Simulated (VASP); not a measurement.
A run of VASP 6.6.1 is set up as follows.

File INCAR:

```
SYSTEM = TiGe4
PREC = Accurate ; ENCUT = 500
EDIFF = 1E-6 ; ISMEAR = 0
SIGMA = 0.1 ; LREAL = .False.
LASPH = .True. ; NELM = 200
ALGO = Normal ; ISIF = 2
LWAVE = .False. ; LCHARG = .True.
ISPIN = 2 ; MAGMOM = 1 0 0 0 0
LORBIT = 11 ; LMAXMIX = 4
GGA = PE ; LELF = .True.
LVHAR = .True. ; NBANDS = 46
GGA_COMPAT = .False.
```

Contents of KPOINTS:

```
regular mesh
0
Gamma
  6 6 2
  0 0 0
```

Contents of POSCAR:

```
TiGe4
1.0
    3.5250314755      0.0000000000      0.0000000000
    0.0000000000      3.5250314755      0.0000000000
    0.0000000000      0.0000000000      7.7816773161
Ti Ge
1 4
Direct
    0.0000000000      0.0000000000      0.5000000000
    0.0000000000      0.0000000000      0.0000000000
    0.5000000000      0.5000000000      0.3337258345
    0.5000000000      0.5000000000      0.6662741655
    0.5000000000      0.5000000000      0.0000000000
```

Potentials or basis: VASP PAW PBE potentials, release 64 (Ti_sv, Ge_d).

Launch:

```bash
$ cat potpaw_PBE.64/Ti_sv/POTCAR potpaw_PBE.64/Ge_d/POTCAR > POTCAR
$ mpirun -np 1 vasp_std > vasp.out
```

(1) Predict the band gap on the k mesh.

(2) Predict the net moment.

## Answers

(1) zero (filled and empty bands overlap).

(2) 0.00 μB per cell.

Cost: the PBE single point behind this (5 atoms in its input) took 3.5 min (wall time) on one MPI rank of virtual AMD Turin. The host was shared, so the time is rough.
